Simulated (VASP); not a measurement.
# Pb in VASP: further runs, part 2 of 2

VASP 6.6.1. Earlier steps stand in the parts before.

**3. Single point, PBEsol**

INCAR reads:

```
SYSTEM = Pb
PREC     = Accurate       ! precision mode
ENCUT    = 520            ! plane-wave cutoff, eV
EDIFF    = 1E-6           ! SCF threshold, eV
ISMEAR   = 0              ! smearing method
SIGMA    = 0.1            ! smearing width, eV
LREAL    = .False.        ! projectors in reciprocal space
LASPH    = .True.         ! aspherical terms in the spheres
NELM     = 100            ! most SCF steps
ALGO     = Normal         ! electronic algorithm
ISIF     = 2              ! what is computed and relaxed
LWAVE    = .False.        ! write WAVECAR
LCHARG   = .False.        ! write CHGCAR
LDIPOL   = .True.       
IDIPOL   = 3            
DIPOL    = 0.5 0.5 0.501
GGA      = PS             ! functional
NBANDS   = 43             ! bands
```

KPOINTS reads:

```
regular mesh
0
Gamma
  17 17 1
  0 0 0
```

POSCAR reads:

```
Pb
1.0
    3.4928246600      0.0000000000      0.0000000000
    0.0000000000      3.4928246600      0.0000000000
    0.0000000000      0.0000000000     26.8792002685
Pb
5
Direct
    0.5000000000      0.5000000000      0.3162296465
    0.0000000000      0.0000000000      0.4081148285
    0.5000000000      0.5000000000      0.5024142390
    0.0000000000      0.0000000000      0.5968281089
    0.5000000000      0.5000000000      0.6808916732
```

Potentials or basis: VASP PAW PBE potentials, release 64 (Pb_d).

Command:

```
$ cat potpaw_PBE.64/Pb_d/POTCAR > POTCAR
$ mpirun -np 1 vasp_std > vasp.out
```

OUTCAR:

```text
SYSTEM = Pb
   PREC = Accurate
   ENCUT = 520
   EDIFF = 1E-6
   ISMEAR = 0
   LREAL = .False.
   LASPH = .True.
   NELM = 100
   ISIF = 2
   GGA = PS

 ion  position               nearest neighbor table
   1  0.500  0.500  0.316-   2 3.49   2 3.49   2 3.49   2 3.49
   2  0.000  0.000  0.408-   1 3.49   1 3.49   1 3.49   1 3.49   3 3.54   3 3.54   3 3.54   3 3.54

   3  0.500  0.500  0.502-   2 3.54   2 3.54   2 3.54   2 3.54   4 3.54   4 3.54   4 3.54   4 3.54

   4  0.000  0.000  0.597-   5 3.35   5 3.35   5 3.35   5 3.35   3 3.54   3 3.54   3 3.54   3 3.54

   5  0.500  0.500  0.681-   4 3.35   4 3.35   4 3.35   4 3.35

  LATTYP: Found a simple tetragonal cell.
 ALAT       =     3.4928246600
 C/A-ratio  =     7.6955481265

  Lattice vectors:

 A1 = (   3.4928246600,   0.0000000000,   0.0000000000)
 A2 = (   0.0000000000,   3.4928246600,   0.0000000000)
 A3 = (   0.0000000000,   0.0000000000,  26.8792002685)

Analysis of symmetry for initial positions (statically):
=====================================================================
 Subroutine PRICEL returns:
 Original cell was already a primitive cell.

 Routine SETGRP: Setting up the symmetry group for a
 simple tetragonal supercell.

 Subroutine GETGRP returns: Found  8 space group operations
 (whereof  8 operations were pure point group operations)
 out of a pool of 16 trial point group operations.

The static configuration has the point symmetry C_4v.

Analysis of symmetry for dynamics (positions and initial velocities):
=====================================================================
 Subroutine PRICEL returns:
 Original cell was already a primitive cell.

 Routine SETGRP: Setting up the symmetry group for a
 simple tetragonal supercell.

 Subroutine GETGRP returns: Found  8 space group operations
 (whereof  8 operations were pure point group operations)
 out of a pool of 16 trial point group operations.

The dynamic configuration has the point symmetry C_4v.

 Subroutine INISYM returns: Found  8 space group operations
 (whereof  8 operations are pure point group operations),
 and found     1 'primitive' translations

----------------------------------------------------------------------------------------

                                     Primitive cell

  volume of cell :     327.9215

  direct lattice vectors                    reciprocal lattice vectors
     3.492824660  0.000000000  0.000000000     0.286301231  0.000000000  0.000000000
     0.000000000  3.492824660  0.000000000     0.000000000  0.286301231  0.000000000
     0.000000000  0.000000000 26.879200268     0.000000000  0.000000000  0.037203488

  length of vectors
     3.492824660  3.492824660 26.879200268     0.286301231  0.286301231  0.037203488

  position of ions in fractional coordinates (direct lattice)
     0.500000000  0.500000000  0.316229646
     0.000000000  0.000000000  0.408114828
     0.500000000  0.500000000  0.502414239
     0.000000000  0.000000000  0.596828109
     0.500000000  0.500000000  0.680891673

  ion indices of the primitive-cell ions
   primitive index   ion index
                 1           1
                 2           2
[... 37 lines left out ...]
  0.294118  0.000000  0.000000      4.000000
[... 16 lines left out ...]
  0.411765  0.117647  0.000000      8.000000
  0.470588  0.117647  0.000000      8.000000
 [... further k-points ...]
   k-points           NKPTS =     45   k-points in BZ     NKDIM =     45   number of bands    NBANDS=     43
   number of dos      NEDOS =    301   number of ions     NIONS =      5
   total plane-waves  NPLWV = 156800
   dimension x,y,z NGX =    28 NGY =   28 NGZ =  200
   dimension x,y,z NGXF=    56 NGYF=   56 NGZF=  400
   ions per type =               5
   NGX,Y,Z   is equivalent  to a cutoff of  13.33, 13.33, 12.37 a.u.
   NGXF,Y,Z  is equivalent  to a cutoff of  26.65, 26.65, 24.74 a.u.
 SYSTEM =  Pb
   PREC   = accura    normal or accurate (medium, high low for compatibility)
   ISTART =      0    job   : 0-new  1-cont  2-samecut
   ICHARG =      2    charge: 1-file 2-atom 10-const
   ISPIN  =      1    spin polarized calculation?
   LNONCOLLINEAR =      F non collinear calculations
   LSORBIT =      F    spin-orbit coupling
   LASPH  =      T    aspherical Exc in radial PAW
   ENCUT  =  520.0 eV  38.22 Ry    6.18 a.u.   6.49  6.49 49.98*2*pi/ulx,y,z
   NELM   =    100;   NELMIN=  2; NELMDL= -5     # of ELM steps
   EDIFF  = 0.1E-05   stopping-criterion for ELM
   LREAL  =      F    real-space projection
   EDIFFG = 0.1E-04   stopping-criterion for IOM
   NSW    =      0    number of steps for IOM
   IBRION =     -1    ionic relax: 0-MD 1-quasi-New 2-CG
   NFREE  =      0    steps in history (QN), initial steepest desc. (CG)
   ISIF   =      2    stress and relaxation
   ISYM   =      2    0-nonsym 1-usesym 2-fastsym
   POTIM  = 0.5000    time-step for ionic-motion
   TEBEG  =    0.0;   TEEND  =   0.0 temperature during run
   PSTRESS=    0.0 pullay stress
   NELECT =      70.0000    total number of electrons
   NUPDOWN=      -1.0000    fix difference up-down
   EMIN   =  10.00;   EMAX   =-10.00  energy-range for DOS
   EFERMI =   0.00;   METHOD = LEGACY
   ISMEAR =     0;   SIGMA  =   0.10  broadening in eV -4-tet -1-fermi 0-gaus
   EFERMI_NEDOS =   21; number of points for ismear=-14 and -15
   IALGO  =     38    algorithm
   IMIX   =      4    mixing-type and parameters
     AMIX     =   0.40;   BMIX     =  1.00
     AMIX_MAG =   1.60;   BMIX_MAG =  1.00
  volume/ion in A,a.u.               =      65.58       442.58
  Fermi-wavevector in a.u.,A,eV,Ry     =   0.978402  1.848913 13.024468  0.957271
  Thomas-Fermi vector in A             =   2.109175
   LORBIT       =      0    0 simple, 1 ext, 2 COOP (PROOUT), +10 PAW based schemes
   GGA     = PS    functional components
   LHFCALC =     F    Hartree Fock is set to
   AEXX    =    0.0000 exact exchange contribution
   IVDW    =     0    specifies the selected vdW correction
   LEPSILON=     F    determine dielectric tensor
   LRPA    =     F    only Hartree local field effects (RPA)
 non-spin polarized calculation
 Gauss-broadening in eV      SIGMA  =   0.10
  energy-cutoff  :      520.00
  volume of cell :      327.92
 maximum number of plane-waves:      8903
 NGX is ok and might be reduce to    28

 dipolmoment           0.000000      0.000000     -0.068537 electrons x Angstroem

 number of electron      70.0000001 magnetization

 dipolmoment           0.000000      0.000000      0.003407 electrons x Angstroem

 Free energy of the ion-electron system (eV)
  ---------------------------------------------------
  ext. energy  EPLUGINS =         0.00000000
  ---------------------------------------------------
  free energy    TOTEN  =       -19.29638019 eV

  energy without entropy =      -19.27519679  energy(sigma->0) =      -19.28578849

 E-fermi :   1.2962     XC(G=0):  -5.3410

 val. band max:        1.2901975535   @ k =   0.3529   0.0588   0.0000
 cond. band min:       1.3021236669   @ k =   0.3529   0.1765   0.0000
 fundamental gap:      0.0119261135
 Fermi energy:         1.2962328139

 k-point     1 :       0.0000    0.0000    0.0000
  band No.  band energies     occupation
      1     -15.9293      2.00000
      2     -15.8956      2.00000
      3     -15.8639      2.00000
      4     -15.8377      2.00000
      5     -15.7990      2.00000
      6     -15.7792      2.00000
[... 1093 lines left out ...]
     42       5.2892      0.00000
     43       5.3799      0.00000

 [... further k-points ...]

------------------------ aborting loop because EDIFF is reached ----------------------------------------

 vacuum level on the upper side and lower side of the slab       (xc-potential included)        -0.120        -0.167

  FORCE on cell =-STRESS in cart. coord.  units (eV):
  Direction    XX          YY          ZZ          XY          YZ          ZX
  --------------------------------------------------------------------------------------
  -------------------------------------------------------------------------------------
  Total       -1.7739083     -1.7739083     -0.7250593      0.0000000      0.0000000      0.0000000
  in kB       -8.6670604     -8.6670604     -3.5425355      0.0000000      0.0000000      0.0000000
  external PRESSURE =      -6.9588854 kB  Pullay stress =       0.0000000 kB

 VOLUME and BASIS-vectors are now :
 -----------------------------------------------------------------------------
  energy-cutoff  :      520.00
  volume of cell :      327.92
      direct lattice vectors                 reciprocal lattice vectors
     3.492824660  0.000000000  0.000000000     0.286301231  0.000000000  0.000000000
     0.000000000  3.492824660  0.000000000     0.000000000  0.286301231  0.000000000
     0.000000000  0.000000000 26.879200268     0.000000000  0.000000000  0.037203488

 POSITION                                       TOTAL-FORCE (eV/Angst)
 -----------------------------------------------------------------------------------
      1.74641      1.74641      8.50000        -0.000000     -0.000000      0.253312
      0.00000      0.00000     10.96980         0.000000      0.000000     -0.180532
      1.74641      1.74641     13.50449        -0.000000      0.000000     -0.032321
      0.00000      0.00000     16.04226        -0.000000     -0.000000     -0.159954
      1.74641      1.74641     18.30182        -0.000000     -0.000000      0.119494
 -----------------------------------------------------------------------------------
    total drift:                                0.000000      0.000000     -0.000383

  FREE ENERGIE OF THE ION-ELECTRON SYSTEM (eV)
  ---------------------------------------------------
  free  energy   TOTEN  =       -19.2963801902 eV

  energy  without entropy=      -19.2751967911  energy(sigma->0) =      -19.28578849

 vacuum level on the upper side and lower side of the slab         4.974         4.925
```

Run time: 13 min. Hardware: 1 thread of Intel Xeon Platinum 8488C (Sapphire Rapids), shared host; peak memory 0.66 GiB.

What came out:

- Free energy: -19.2964 eV
- Largest force: 0.253 eV/Å
- Band gap on the k mesh: zero (bands 35 and 36 overlap by 3.53 eV)

Forces on the atoms (eV/Å):
```
Pb   0.000  0.000  0.253
Pb   0.000  0.000 -0.181
Pb   0.000  0.000 -0.032
Pb   0.000  0.000 -0.160
Pb   0.000  0.000  0.119
```

Caveat: the PAW data sets were made with another functional, which shifts forces and pressure a little; spin-orbit coupling is left out, which moves the levels of the heavy elements.

The gap in the log of VASP goes by the Fermi energy; the results here count the filled bands.